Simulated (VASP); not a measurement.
# AlCl in VASP: a series of runs

AlCl is run at these levels: PBE; tasks: single point.

All numbers are computed with VASP 6.6.1; they aren't measurements. Logs are shortened: lines on timing, memory, paths and dates and some standing lists are left out, and cuts for length are marked.

## Step 1: The cell of the first run

The typed cell holds 2 atoms: a = 4.029 Å, b = 4.029 Å, c = 4.029 Å, α = 60.00°, β = 60.00°, γ = 60.00°.

## Step 2: Single point, PBE (atoms moved at random)

Contents of INCAR:

```
SYSTEM = AlCl
PREC = Accurate
ENCUT = 520
EDIFF = 1E-6
ISMEAR = -1
SIGMA = 0.05
LREAL = .False.
LASPH = .True.
NELM = 80
ALGO = Normal
ISIF = 2
LWAVE = .False.
LCHARG = .False.
GGA = PE
NBANDS = 12
```

Contents of KPOINTS:

```
regular mesh
0
Gamma
  8 8 8
  0 0 0
```

Contents of POSCAR:

```
AlCl
1.0
    0.0000000000      2.8486347600      2.8486347600
    2.8486347600      0.0000000000      2.8486347600
    2.8486347600      2.8486347600      0.0000000000
Al Cl
1 1
Direct
    0.4864420000      0.5095730000      0.4986320000
   -0.0130200000      0.0024020000      0.0117190000
```

Potentials or basis: VASP PAW PBE potentials, release 64 (Al, Cl).

Run with:

```console
cat potpaw_PBE.64/Al/POTCAR potpaw_PBE.64/Cl/POTCAR > POTCAR
mpirun -np 1 vasp_std > vasp.out
```

OUTCAR:

```text
SYSTEM = AlCl
   PREC = Accurate
   ENCUT = 520
   EDIFF = 1E-6
   ISMEAR = -1
   LREAL = .False.
   LASPH = .True.
   NELM = 80
   ISIF = 2
   GGA = PE

 ion  position               nearest neighbor table
   1  0.486  0.510  0.499-   2 2.81   2 2.83   2 2.83   2 2.87   2 2.87   2 2.89
   2  0.987  0.002  0.012-   1 2.81   1 2.83   1 2.83   1 2.87   1 2.87   1 2.89

  LATTYP: Found a face centered cubic cell.
 ALAT       =     5.6972695200

  Lattice vectors:

 A1 = (   0.0000000000,   2.8486347600,   2.8486347600)
 A2 = (   2.8486347600,   0.0000000000,   2.8486347600)
 A3 = (   2.8486347600,   2.8486347600,   0.0000000000)

Analysis of symmetry for initial positions (statically):
=====================================================================
 Subroutine PRICEL returns:
 Original cell was already a primitive cell.

 Routine SETGRP: Setting up the symmetry group for a
 face centered cubic supercell.

 Subroutine GETGRP returns: Found  1 space group operations
 (whereof  1 operations were pure point group operations)
 out of a pool of 48 trial point group operations.

The static configuration has the point symmetry C_1 .

Analysis of symmetry for dynamics (positions and initial velocities):
=====================================================================
 Subroutine PRICEL returns:
 Original cell was already a primitive cell.

 Routine SETGRP: Setting up the symmetry group for a
 face centered cubic supercell.

 Subroutine GETGRP returns: Found  1 space group operations
 (whereof  1 operations were pure point group operations)
 out of a pool of 48 trial point group operations.

The dynamic configuration has the point symmetry C_1 .

 Subroutine INISYM returns: Found  1 space group operations
 (whereof  1 operations are pure point group operations),
 and found     1 'primitive' translations

----------------------------------------------------------------------------------------

                                     Primitive cell

  volume of cell :      46.2317

  direct lattice vectors                    reciprocal lattice vectors
     0.000000000  2.848634760  2.848634760    -0.175522677  0.175522677  0.175522677
     2.848634760  0.000000000  2.848634760     0.175522677 -0.175522677  0.175522677
     2.848634760  2.848634760  0.000000000     0.175522677  0.175522677 -0.175522677

  length of vectors
     4.028577912  4.028577912  4.028577912     0.304014195  0.304014195  0.304014195

  position of ions in fractional coordinates (direct lattice)
     0.486442000  0.509573000  0.498632000
     0.986980000  0.002402000  0.011719000

  ion indices of the primitive-cell ions
   primitive index   ion index
                 1           1
                 2           2

----------------------------------------------------------------------------------------

 KPOINTS: regular mesh

Automatic generation of k-mesh.
 Grid dimensions read from file:
 generate k-points for:    8    8    8

 Generating k-lattice:

  Cartesian coordinates                     Fractional coordinates (reciprocal lattice)
    -0.021940335  0.021940335  0.021940335     0.125000000  0.000000000  0.000000000
     0.021940335 -0.021940335  0.021940335     0.000000000  0.125000000  0.000000000
     0.021940335  0.021940335 -0.021940335     0.000000000  0.000000000  0.125000000

  Length of vectors
     0.038001774  0.038001774  0.038001774

  Shift w.r.t. Gamma in fractional coordinates (k-lattice)
     0.000000000  0.000000000  0.000000000

 Subroutine IBZKPT returns following result:
 ===========================================

 Found    260 irreducible k-points:

 Following reciprocal coordinates:
            Coordinates               Weight
  0.000000  0.000000  0.000000      1.000000
  0.125000  0.000000  0.000000      2.000000
  0.000000  0.125000  0.000000      2.000000
  0.000000  0.000000  0.125000      2.000000
  0.125000  0.125000  0.125000      2.000000
  0.250000  0.000000  0.000000      2.000000
[... 16 lines left out ...]
  0.125000  0.000000  0.250000      2.000000
  0.125000  0.125000 -0.125000      2.000000
 [... further k-points ...]
   k-points           NKPTS =    260   k-points in BZ     NKDIM =    260   number of bands    NBANDS=     12
   number of dos      NEDOS =    301   number of ions     NIONS =      2
   total plane-waves  NPLWV =  27000
   dimension x,y,z NGX =    30 NGY =   30 NGZ =   30
   dimension x,y,z NGXF=    60 NGYF=   60 NGZF=   60
   ions per type =               1   1
   NGX,Y,Z   is equivalent  to a cutoff of  12.38, 12.38, 12.38 a.u.
   NGXF,Y,Z  is equivalent  to a cutoff of  24.76, 24.76, 24.76 a.u.
 SYSTEM =  AlCl
   PREC   = accura    normal or accurate (medium, high low for compatibility)
   ISTART =      0    job   : 0-new  1-cont  2-samecut
   ICHARG =      2    charge: 1-file 2-atom 10-const
   ISPIN  =      1    spin polarized calculation?
   LNONCOLLINEAR =      F non collinear calculations
   LSORBIT =      F    spin-orbit coupling
   LASPH  =      T    aspherical Exc in radial PAW
   ENCUT  =  520.0 eV  38.22 Ry    6.18 a.u.   7.49  7.49  7.49*2*pi/ulx,y,z
   NELM   =     80;   NELMIN=  2; NELMDL= -5     # of ELM steps
   EDIFF  = 0.1E-05   stopping-criterion for ELM
   LREAL  =      F    real-space projection
   EDIFFG = 0.1E-04   stopping-criterion for IOM
   NSW    =      0    number of steps for IOM
   IBRION =     -1    ionic relax: 0-MD 1-quasi-New 2-CG
   NFREE  =      0    steps in history (QN), initial steepest desc. (CG)
   ISIF   =      2    stress and relaxation
   ISYM   =      2    0-nonsym 1-usesym 2-fastsym
   POTIM  = 0.5000    time-step for ionic-motion
   TEBEG  =    0.0;   TEEND  =   0.0 temperature during run
   PSTRESS=    0.0 pullay stress
   NELECT =      10.0000    total number of electrons
   NUPDOWN=      -1.0000    fix difference up-down
   EMIN   =  10.00;   EMAX   =-10.00  energy-range for DOS
   EFERMI =   0.00;   METHOD = LEGACY
   ISMEAR =    -1;   SIGMA  =   0.05  broadening in eV -4-tet -1-fermi 0-gaus
   EFERMI_NEDOS =   21; number of points for ismear=-14 and -15
   IALGO  =     38    algorithm
   IMIX   =      4    mixing-type and parameters
     AMIX     =   0.40;   BMIX     =  1.00
     AMIX_MAG =   1.60;   BMIX_MAG =  1.00
  volume/ion in A,a.u.               =      23.12       155.99
  Fermi-wavevector in a.u.,A,eV,Ry     =   0.982716  1.857064 13.139567  0.965731
  Thomas-Fermi vector in A             =   2.113820
   LORBIT       =      0    0 simple, 1 ext, 2 COOP (PROOUT), +10 PAW based schemes
   GGA     = PE    functional components
   LHFCALC =     F    Hartree Fock is set to
   AEXX    =    0.0000 exact exchange contribution
   IVDW    =     0    specifies the selected vdW correction
   LEPSILON=     F    determine dielectric tensor
   LRPA    =     F    only Hartree local field effects (RPA)
 non-spin polarized calculation
  energy-cutoff  :      520.00
  volume of cell :       46.23
 maximum number of plane-waves:      1265
 NGX is ok and might be reduce to    30
   NGX = 15   NGY = 15   NGZ = 15

 number of electron      10.0000000 magnetization

 Free energy of the ion-electron system (eV)
  ---------------------------------------------------
  ext. energy  EPLUGINS =         0.00000000
  ---------------------------------------------------
  free energy    TOTEN  =        -5.92445833 eV

  energy without entropy =       -5.92439190  energy(sigma->0) =       -5.92442512

 E-fermi :   5.3072     XC(G=0):  -8.8625

 val. band max:        5.0559193552   @ k =   0.5000   0.0000   0.0000
 cond. band min:       5.5827250166   @ k =   0.5000   0.0000   0.0000
 fundamental gap:      0.5268056615
 Fermi energy:         5.3072055560

 k-point     1 :       0.0000    0.0000    0.0000
  band No.  band energies     occupation
      1     -12.2550      2.00000
      2       0.3148      2.00000
      3       0.3193      2.00000
      4       0.3198      2.00000
      5       1.0141      2.00000
      6      10.2737      0.00000
      7      10.3109      0.00000
      8      10.3897      0.00000
      9      10.4985      0.00000
     10      10.5781      0.00000
     11      10.6203      0.00000
     12      12.1870      0.00000

 k-point     2 :       0.1250    0.0000    0.0000
  band No.  band energies     occupation
      1     -12.2016      2.00000
      2      -0.6474      2.00000
      3       0.2920      2.00000
      4       0.2923      2.00000
      5       2.0287      2.00000
      6       9.0409      0.00000
      7       9.4240      0.00000
      8       9.4382      0.00000
      9      10.8998      0.00000
     10      10.9040      0.00000
     11      11.0866      0.00000
     12      13.4567      0.00000

 k-point     3 :       0.0000    0.1250    0.0000
  band No.  band energies     occupation
      1     -12.2017      2.00000
      2      -0.6466      2.00000
      3       0.2898      2.00000
      4       0.2938      2.00000
      5       2.0287      2.00000
      6       9.0413      0.00000
      7       9.4242      0.00000
      8       9.4341      0.00000
      9      10.9001      0.00000
     10      10.9066      0.00000
     11      11.0893      0.00000
     12      13.4536      0.00000

 k-point     4 :       0.0000    0.0000    0.1250
  band No.  band energies     occupation
      1     -12.2017      2.00000
      2      -0.6448      2.00000
      3       0.2893      2.00000
      4       0.2924      2.00000
      5       2.0286      2.00000
      6       9.0425      0.00000
      7       9.4199      0.00000
      8       9.4291      0.00000
      9      10.9035      0.00000
     10      10.9097      0.00000
     11      11.0955      0.00000
     12      13.4511      0.00000

 k-point     5 :       0.1250    0.1250    0.1250
  band No.  band energies     occupation
      1     -12.2017      2.00000
      2      -0.6468      2.00000
      3       0.2900      2.00000
      4       0.2937      2.00000
      5       2.0287      2.00000
      6       9.0412      0.00000
      7       9.4242      0.00000
      8       9.4349      0.00000
      9      10.8999      0.00000
     10      10.9062      0.00000
     11      11.0887      0.00000
     12      13.4514      0.00000
[... 228 lines left out ...]
      1     -12.0781      2.00000
      2      -1.4343      2.00000
      3       0.0671      2.00000
      4       0.1093      2.00000
      5       3.1233      2.00000
      6       7.3485      0.00000
      7       8.6326      0.00000
      8       9.1299      0.00000
      9      10.2221      0.00000
     10      12.5132      0.00000
     11      12.6255      0.00000
     12      14.0779      0.00000

 k-point    22 :       0.0000    0.2500    0.1250
  band No.  band energies     occupation
      1     -12.0781      2.00000
      2      -1.4342      2.00000
      3       0.0650      2.00000
      4       0.1115      2.00000
      5       3.1230      2.00000
      6       7.3495      0.00000
      7       8.6312      0.00000
      8       9.1253      0.00000
      9      10.2308      0.00000
     10      12.5147      0.00000
     11      12.6181      0.00000
     12      14.0795      0.00000

 k-point    23 :       0.1250    0.0000    0.2500
  band No.  band energies     occupation
      1     -12.0781      2.00000
      2      -1.4333      2.00000
      3       0.0675      2.00000
      4       0.1088      2.00000
      5       3.1220      2.00000
      6       7.3486      0.00000
      7       8.6381      0.00000
      8       9.1183      0.00000
      9      10.2227      0.00000
     10      12.5254      0.00000
     11      12.6275      0.00000
     12      14.0733      0.00000

 k-point    24 :       0.1250    0.1250   -0.1250
  band No.  band energies     occupation
      1     -12.0782      2.00000
      2      -1.4320      2.00000
      3       0.0654      2.00000
      4       0.1093      2.00000
      5       3.1228      2.00000
      6       7.3471      0.00000
      7       8.6325      0.00000
      8       9.1223      0.00000
      9      10.2290      0.00000
     10      12.5220      0.00000
     11      12.6238      0.00000
     12      14.0747      0.00000

 [... further k-points ...]
[... 5 lines left out ...]
  --------------------------------------------------------------------------------------
  -------------------------------------------------------------------------------------
  Total        1.6486767      1.6487106      1.6486438     -0.0004570      0.0005126      0.0002435
  in kB       57.1354671     57.1366411     57.1343281     -0.0158381      0.0177628      0.0084391
  external PRESSURE =      57.1354788 kB  Pullay stress =       0.0000000 kB

 VOLUME and BASIS-vectors are now :
 -----------------------------------------------------------------------------
  energy-cutoff  :      520.00
  volume of cell :       46.23
      direct lattice vectors                 reciprocal lattice vectors
     0.000000000  2.848634760  2.848634760    -0.175522677  0.175522677  0.175522677
     2.848634760  0.000000000  2.848634760     0.175522677 -0.175522677  0.175522677
     2.848634760  2.848634760  0.000000000     0.175522677  0.175522677 -0.175522677

 POSITION                                       TOTAL-FORCE (eV/Angst)
 -----------------------------------------------------------------------------------
      2.87201      2.80612      2.83728         0.011808      0.027172     -0.013283
      0.04023      2.84493      2.81839        -0.011808     -0.027172      0.013283
 -----------------------------------------------------------------------------------
    total drift:                                0.000017     -0.000004      0.000076

  FREE ENERGIE OF THE ION-ELECTRON SYSTEM (eV)
  ---------------------------------------------------
  free  energy   TOTEN  =        -5.9244583330 eV

  energy  without entropy=       -5.9243919031  energy(sigma->0) =       -5.92442512
```

Run time: 81 s. Hardware: 1 thread of Intel Xeon Platinum 8488C (Sapphire Rapids), shared host; peak memory 0.26 GiB.

What came out:

```
Free energy            : -5.9245 eV
Pressure               : 5.7 GPa
Largest force          : 0.032 eV/Å
Band gap on the k mesh : 0.53 eV, direct
```

Forces in eV/Å, atoms in the order of the input:
```
Al   0.012  0.027 -0.013
Cl  -0.012 -0.027  0.013
```

Levels at points of the mesh, in eV from the valence-band top:
| k point | band 3 | band 4 | band 5 | band 6 | band 7 | band 8 |
| --- | --- | --- | --- | --- | --- | --- |
| (0.00, 0.00, 0.00) | -4.74 | -4.74 | -4.04 | 5.22 | 5.25 | 5.33 |
| (0.50, 0.00, 0.00) | -4.91 | -4.91 | 0.00 | 0.53 | 2.35 | 2.35 |
| (0.00, 0.50, 0.00) | -4.91 | -4.90 | 0.00 | 0.53 | 2.35 | 2.35 |
| (0.00, 0.00, 0.50) | -4.91 | -4.90 | -0.01 | 0.53 | 2.35 | 2.35 |
| (0.50, 0.50, 0.50) | -4.91 | -4.90 | 0.00 | 0.53 | 2.35 | 2.35 |
| (0.50, 0.50, 0.00) | -5.57 | -5.56 | -3.35 | 2.52 | 4.04 | 5.09 |
| (0.00, 0.50, 0.50) | -5.57 | -5.56 | -3.35 | 2.52 | 4.04 | 5.09 |
| (0.50, 0.00, 0.50) | -5.56 | -5.56 | -3.35 | 2.53 | 4.04 | 5.09 |

Caveat: the cell differs from its parent crystal (atoms moved at random). A k mesh can miss the band edges.

(Part 1 of 2 ends here.)
